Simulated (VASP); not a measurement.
The system is GaS.

```
Ga S
1.0
     3.58500    0.00000    0.00000
    -1.79250    3.10470    0.00000
     0.00000    0.00000   15.50000
Ga S
4 4
Direct
  0.33333 0.66667 0.17000
  0.66667 0.33333 0.67000
  0.33333 0.66667 0.33000
  0.66667 0.33333 0.83000
  0.33333 0.66667 0.60000
  0.66667 0.33333 0.10000
  0.33333 0.66667 0.90000
  0.66667 0.33333 0.40000
```

- Program: VASP 6.6.1
- Task: relaxation of cell and atoms
- Functional: LDA
- Potentials or basis: VASP PAW LDA potentials, release 64 (Ga_d, S)
- Cutoff: 500 eV
- k mesh: 12 × 12 × 2
- Occupations: fermi-dirac, width 0.02 eV
- Spin: no spin polarisation

At the start: pressure -2.9 GPa; volume 21.57 Å³/atom.

Task: How do energy, volume and symmetry change on relaxing?

Result: Over 7 steps the energy falls by 9.6 meV/atom and the volume is 20.66 Å³/atom (-4.2 %); space group P6_3/mmc (No. 194, to 0.1 Å) before and after.

The path:
```csv
step,energy change (eV),largest force (eV/Å),pressure (GPa),volume (Å³)
1,0.0000,0.2445,-2.94,172.52
2,-0.0574,0.2769,1.52,162.83
3,-0.0714,0.2385,0.05,165.70
4,-0.0762,0.0692,-0.03,165.24
5,-0.0766,0.0258,-0.02,165.34
6,-0.0769,0.0126,-0.01,165.29
7,-0.0769,0.0021,-0.02,165.24
```

Final structure:
```
CELL_PARAMETERS angstrom
3.53660 0.00000 0.00000
-1.76830 3.06279 0.00000
0.00000 0.00000 15.25545
ATOMIC_POSITIONS crystal
Ga 0.33333 0.66667 0.17097
Ga 0.66667 0.33333 0.67097
Ga 0.33333 0.66667 0.32903
Ga 0.66667 0.33333 0.82903
S 0.33333 0.66667 0.60017
S 0.66667 0.33333 0.10017
S 0.33333 0.66667 0.89983
S 0.66667 0.33333 0.39983
```

Cost: the LDA cell relaxation behind this (8 atoms in its input) took 45 min on one MPI rank of virtual AMD Turin. Launch command: `mpirun -np 1 vasp_std > vasp.out`. The host was shared with other jobs.
